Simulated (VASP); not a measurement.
Input of a VASP 6.6.1 run:

File INCAR:

```
SYSTEM = Zn2SnN2
PREC = Accurate
ENCUT = 520
EDIFF = 1E-6
ISMEAR = 0
SIGMA = 0.1
LREAL = .FALSE.
LASPH = .TRUE.
NELM = 80
ALGO = Normal
ISIF = 2
LWAVE = .FALSE.
LCHARG = .FALSE.
GGA = PE
NBANDS = 32
```

File KPOINTS:

```
Automatic mesh
0
G
  12 12 6
  0 0 0
```

The input POSCAR:

```
Zn2SnN2
1.0
    3.2621305295      0.0000000000      0.0000000000
   -1.6310652647      2.8250879090      0.0000000000
    0.0000000000      0.0000000000      7.9624135162
Zn Sn N
2 1 2
Direct
    0.6666666667      0.3333333333      0.2923442859
    0.6666666667      0.3333333333      0.7076557141
    0.0000000000      0.0000000000      0.0000000000
    0.3333333333      0.6666666667      0.5820062944
    0.3333333333      0.6666666667      0.4179937056
```

Potentials or basis: VASP PAW PBE potentials, release 64 (Zn, Sn_d, N).

Command:

```console
$ cat potpaw_PBE.64/Zn/POTCAR potpaw_PBE.64/Sn_d/POTCAR potpaw_PBE.64/N/POTCAR > POTCAR
$ mpirun -np 1 vasp_std > vasp.out
```

Problem. What does it give for the pressure?

Solution. 0.3 GPa.

Problem. Estimate the band gap on the k mesh.

Solution. Zero (band 24 reaches 6.58 eV, above the bottom of band 25 at 3.56 eV).

Problem. Predict the largest force.

Solution. 0.076 eV/Å.

Forces on the atoms (eV/Å):
```
Zn   0.000  0.000 -0.031
Zn   0.000  0.000  0.031
Sn   0.000  0.000  0.000
N    0.000  0.000  0.076
N    0.000  0.000 -0.076
```

Caveat: spin-orbit coupling is left out, which moves the levels of the heavy elements.

Run time: the PBE single point behind this (5 atoms in its input) took 3 min of wall time on one MPI rank of AMD EPYC 7R13 (Zen 3). The host was shared with other jobs, which can slow a run.
